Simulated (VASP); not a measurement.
Set up this calculation in VASP 6.6.1, as the native input.

```
Task                   : single point
Functional             : PBEsol
Potentials or basis    : VASP PAW PBE potentials, release 64 (Mg, S)
Cutoff                 : 600 eV
k mesh                 : 6 × 4 × 6
Occupations            : gaussian, width 0.02 eV
Spin                   : no spin polarisation
Dipole correction      : no
Further INCAR settings : ALGO = Normal; EDIFF = 1e-06; NBANDS = 16
```

The structure of MgS lies in POSCAR:

```
MgS
1.0
    3.8678741000      0.0000000000      0.0000000000
    0.0000000000      5.4700000000      0.0000000000
    0.0000000000      0.0000000000      4.1310586272
Mg S
2 2
Direct
    0.0000000000     -0.0073205983      0.0000000000
    0.5000000000      0.4926794017      0.5000000000
    0.5000000000      0.2573205983      0.0000000000
    0.0000000000      0.7573205983      0.5000000000
```

One way to write it, as run:

INCAR

```
  PREC = Accurate
  ENCUT = 600
  EDIFF = 1E-6
  ISMEAR = 0
  SIGMA = 0.02
  LREAL = False
  LASPH = True
  NELM = 120
  ALGO = Normal
  ISIF = 2
  LWAVE = False
  LCHARG = True
  GGA = PS
  LELF = True
  LVHAR = True
  NBANDS = 16
  GGA_COMPAT = False
```

KPOINTS

```
Automatic mesh
0
Gamma
  6 4 6
```

Potentials or basis: VASP PAW PBE potentials, release 64 (Mg, S).

Command:

```bash
$ cat potpaw_PBE.64/Mg/POTCAR potpaw_PBE.64/S/POTCAR > POTCAR
$ mpirun -np 1 vasp_std > vasp.out
```

Results of the run:

```yaml
Pressure: 1.7 GPa
Band_gap_on_the_k_mesh: 3.23 eV
```

Caveat: the PAW data sets were made with another functional, which shifts forces and pressure a little.

Wall time 38 s on 1 thread of Intel(R) Xeon(R) Platinum 8488C (Sapphire Rapids), with other jobs on the host, peak memory 0.26 GiB.
